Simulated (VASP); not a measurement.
**WSe2: single point with PBE+D3(BJ)**

WSe2:

```
W Se
1.0
     2.83632    0.00000    0.00000
    -1.41816    3.02426    0.00000
     0.00000    0.00000    7.49601
W Se
1 2
Direct
  0.00000 0.00000 0.00000
  0.33333 0.66667 0.24055
  0.33333 0.66667 0.75945
```

This cell differs from its parent crystal: strain +e along x and -e along y -0.1000, strain +e along z and -e/2 along x and y +0.0700.

| Property | Result |
| --- | --- |
| Program | VASP 6.6.1 |
| Task | single point |
| Functional | PBE |
| Dispersion | D3(BJ) |
| Potentials or basis | VASP PAW PBE potentials, release 64 (W_sv, Se) |
| Cutoff | 520 eV |
| k mesh | 9 × 9 × 4 |
| Occupations | gaussian, width 0.05 eV |
| Spin | no spin polarisation |

```json
{"Pressure": "5.1 GPa", "Largest force": "0.808 eV/Å", "Band gap on the k mesh": "zero (bands 13 and 14 overlap by 0.82 eV)", "Dispersion energy per atom": "-0.440 eV"}
```

Forces in eV/Å, atoms in the order of the input:
```
W    0.000  0.808  0.000
Se   0.000 -0.404 -0.594
Se   0.000 -0.404  0.594
```

Stress tensor (GPa, compression positive):
```
 32.78   0.00   0.00
  0.00 -10.10   0.00
  0.00   0.00  -7.38
```

Levels at points of the mesh, in eV from the Fermi level:
| k point | band 11 | band 12 | band 13 | band 14 | band 15 | band 16 |
| --- | --- | --- | --- | --- | --- | --- |
| (0.00, 0.00, 0.00) | -2.22 | -0.98 | -0.50 | 0.96 | 1.12 | 3.36 |
| (0.00, 0.00, 0.50) | -2.11 | -0.98 | -0.51 | 1.04 | 1.13 | 3.62 |

It took 75 s on 1 thread of AMD EPYC 7R13 Processor (Zen 3), on a shared host, peak memory 0.23 GiB.

Caveat: the cell differs from its parent crystal (strain +e along x and -e along y -0.1000, strain +e along z and -e/2 along x and y +0.0700); the stress differs along the axes, from -10 to 33 GPa; spin-orbit coupling is left out, which moves the levels of the heavy elements.
